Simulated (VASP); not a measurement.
Write the native input for VASP 6.6.1 that does the following.

```
Task                   : single point
Functional             : LDA
Potentials or basis    : VASP PAW LDA potentials, release 64 (As, Bi_d, B)
Cutoff                 : 500 eV
k mesh                 : 4 × 4 × 4
Occupations            : gaussian, width 0.01 eV
Spin                   : no spin polarisation
Dipole correction      : no
Further INCAR settings : ALGO = Normal; EDIFF = 1e-06; NBANDS = 21
```

The structure of BiB2As lies in POSCAR:

```
BiB2As
1.0
    1.8177519261      1.0494795638      5.9627433999
   -1.8177519261      1.0494795638      5.9627433999
    0.0000000000     -2.0989591277      5.9627433999
As Bi B
1 1 2
Direct
    0.0019147744      0.0019147744      0.0019147744
    0.4992215510      0.4992215510      0.4992215510
    0.6326636108      0.6326636108      0.6326636108
    0.1162000640      0.1162000640      0.1162000640
```

One way to write it, as run:

INCAR

```
PREC = Accurate
ENCUT = 500
EDIFF = 1E-6
ISMEAR = 0
SIGMA = 0.01
LREAL = F
LASPH = T
NELM = 120
ALGO = Normal
ISIF = 2
LWAVE = F
LCHARG = T
LELF = T
LVHAR = T
NBANDS = 21
GGA_COMPAT = F
```

KPOINTS

```
Automatic mesh
0
Gamma
  4 4 4
```

Potentials or basis: VASP PAW LDA potentials, release 64 (As, Bi_d, B).

Command:

```sh
$ cat potpaw_LDA.64/As/POTCAR potpaw_LDA.64/Bi_d/POTCAR potpaw_LDA.64/B/POTCAR > POTCAR
$ mpirun -np 1 vasp_std > vasp.out
```

Results of the run:

* Pressure: -3.7 GPa
* Largest force: 0.049 eV/Å
* Band gap on the k mesh: 0.37 eV (least direct gap 0.56 eV)

Caveat: the k points lie up to 0.51 Å⁻¹ apart; spin-orbit coupling is left out, which moves the levels of the heavy elements.

Run time: 50 s on 1 thread of Intel Xeon 8481C (shared host), peak memory 0.25 GiB.
